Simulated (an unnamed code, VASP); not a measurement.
# Two plane-wave programs on MgSe

File INCAR:

```
PREC = Accurate
ENCUT = 600
EDIFF = 1E-6
ISMEAR = 0
SIGMA = 0.05
LREAL = F
LASPH = T
NELM = 120
ALGO = Normal
ISIF = 2
LWAVE = F
LCHARG = T
GGA = CA
LELF = T
LVHAR = T
NBANDS = 11
GGA_COMPAT = F
```

Contents of KPOINTS:

```
regular mesh
0
Gamma
  10 10 10
```

Contents of POSCAR:

```
MgSe
1.0
    0.0000000000      2.9689276942      2.9689276942
    2.9689276942      0.0000000000      2.9689276942
    2.9689276942      2.9689276942      0.0000000000
Mg Se
1 1
Direct
    0.0000000000      0.0000000000      0.0000000000
    0.2500000000      0.2500000000      0.2500000000
```

Input for the unnamed code:

```yaml
crystal:
  lattice:
    - [0.0, 2.9689276942, 2.9689276942]
    - [2.9689276942, 0.0, 2.9689276942]
    - [2.9689276942, 2.9689276942, 0.0]
  atoms:
    - { symbol: Mg, position: [0.0, 0.0, 0.0] }
    - { symbol: Se, position: [0.25, 0.25, 0.25] }
basis:
  ecutwfc: 420
kpoints:
  mp_grid: { grid: [10, 10, 10] }
hamiltonian:
  xc: lda
scf:
  occupations: { method: gaussian, width: 0.05 }
output:
  forces: true
  stress: true
  eigenvalues: true
  write_density: true
  write_potential: true
  elf: true
  volumetric_format: npy
```

Alike in both runs: task single point; functional LDA; k mesh 10 × 10 × 10; occupations gaussian, width 0.05 eV; no spin polarisation.

|  | VASP | unnamed code |
| --- | --- | --- |
| version | VASP 6.6.1 | unnamed code |
| potentials or method | VASP PAW LDA potentials, release 64 (Mg, Se), cutoff 600 eV | scalar-relativistic, plane waves, PAW |
| valence electrons in the cell | 8 | 26 |

The unnamed code gave:

```
gap on the k mesh at the Fermi level (eV) : 2.40
least direct gap on the mesh (eV)         : 2.40
pressure (GPa)                            : -1.6
```

Task: Estimate VASP's values.

Result: gap on the k mesh at the Fermi level (eV): 2.42; least direct gap on the mesh (eV): 2.42; pressure (GPa): -1.7.

LDA's correlation is that of Perdew and Zunger in VASP and of Perdew and Wang (1992) in the unnamed code. VASP's potentials hold 8 valence electrons a cell and the unnamed code's 26, so a difference there can come from the potentials and not from the codes.

Time and hardware:

|  | unnamed code | VASP |
| --- | --- | --- |
| wall time | 1.9 s | not given |
| run on | 1 thread | 1 core |
| processor | not recorded | Intel Xeon 8259CL |
| launch command | `dft run input.yaml --threads 1 --pin off --max-ram 1228MiB --backend cpu --events-out ev --progress --plain --runs-dir out` | `mpirun -np 1 vasp_std > vasp.out` |

Each run was timed once on a host shared with other jobs, which can slow it. A run may also have computed things that aren't shown. The unnamed code was a development build. These times show the scale of the cost.
